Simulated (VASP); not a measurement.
ZnCdO: single point with PBE

ZnCdO:

```
Zn Cd O
1.0
     3.17951    0.00000    0.00000
     0.00000    5.53176    0.00000
     0.00000    0.00000    5.49349
Zn Cd O
2 2 2
Direct
  0.50000 0.59381 0.89874
  0.00000 0.40619 0.39874
  0.00000 0.03355 0.84263
  0.50000 0.96645 0.34263
  0.00000 0.43862 0.75875
  0.50000 0.56138 0.25875
```

```yaml
Program: VASP 6.6.1
Task: single point
Functional: PBE
Potentials_or_basis: VASP PAW PBE potentials, release 64 (Zn, Cd, O)
Cutoff: 520 eV
k_mesh: 6 × 4 × 4
Occupations: gaussian, width 0.1 eV
Spin: collinear spin, ferromagnetic start
Starting_moments: "[0.0, 0.0, 0.0, 0.0, 1.0, 1.0] μB"
```

```json
{
  "Pressure": "1.1 GPa",
  "Largest force": "0.220 eV/Å",
  "Band gap on the k mesh": "zero (filled and empty bands overlap)",
  "Net moment": "0.00 μB per cell",
  "Valence electrons inside the program's atomic spheres": "Zn 10.79; Cd 10.28; O 4.98"
}
```

Forces in eV/Å, atoms in the order of the input:
```
Zn   0.000  0.216 -0.042
Zn   0.000 -0.216 -0.042
Cd   0.000 -0.161  0.015
Cd   0.000  0.161  0.015
O    0.000  0.026  0.027
O    0.000 -0.026  0.027
```

Stress tensor (GPa, compression positive):
```
0.41 0.00 0.00
0.00 2.26 0.00
0.00 0.00 0.77
```

Levels at points of the mesh, in eV from the Fermi level:
Spin up:
```
           k point  band 27  band 28  band 29  band 30  band 31  band 32  band 33  band 34
(0.00, 0.00, 0.00)    -2.94    -2.11    -1.81    -0.78    -0.05     2.51     2.88     4.27
(0.50, 0.00, 0.00)    -3.28    -3.28    -1.28    -1.28     2.54     2.54     4.21     4.21
(0.00, 0.50, 0.00)    -2.60    -1.77    -1.71    -1.62    -0.13     1.20     2.80     5.92
(0.50, 0.50, 0.00)    -3.27    -3.27    -1.00    -1.00     2.20     2.20     4.08     4.08
(0.00, 0.00, 0.50)    -2.93    -2.93    -2.37    -2.37     2.66     2.66     4.33     4.33
(0.50, 0.00, 0.50)    -2.88    -2.88    -0.48    -0.48     0.00     0.00     3.91     3.91
(0.00, 0.50, 0.50)    -2.30    -2.30    -1.75    -1.75     0.79     0.79     6.08     6.08
(0.50, 0.50, 0.50)    -2.93    -2.93    -1.19    -1.19     1.08     1.08     3.64     3.64
```
Spin down:
```csv
k point,band 26,band 27,band 28,band 29,band 30,band 31,band 32,band 33,band 34,band 35
"(0.00, 0.00, 0.00)",-3.80,-2.94,-2.11,-1.81,-0.78,-0.05,2.51,2.88,4.27,6.41
"(0.50, 0.00, 0.00)",-4.25,-3.28,-3.28,-1.28,-1.28,2.54,2.54,4.21,4.21,4.53
"(0.00, 0.50, 0.00)",-2.84,-2.60,-1.77,-1.71,-1.62,-0.13,1.20,2.80,5.92,6.34
"(0.50, 0.50, 0.00)",-4.37,-3.27,-3.27,-1.00,-1.00,2.20,2.20,4.08,4.08,4.79
"(0.00, 0.00, 0.50)",-4.16,-2.93,-2.93,-2.37,-2.37,2.66,2.66,4.33,4.33,6.44
"(0.50, 0.00, 0.50)",-3.76,-2.88,-2.88,-0.48,-0.48,0.00,0.00,3.91,3.91,6.38
"(0.00, 0.50, 0.50)",-3.64,-2.30,-2.30,-1.75,-1.75,0.79,0.79,6.08,6.08,7.32
"(0.50, 0.50, 0.50)",-3.85,-2.93,-2.93,-1.19,-1.19,1.08,1.08,3.64,3.64,4.96
```

Wall time 110 s on 1 thread of Intel(R) Xeon(R) 6975P-C (Granite Rapids) (shared host), peak memory 0.36 GiB.
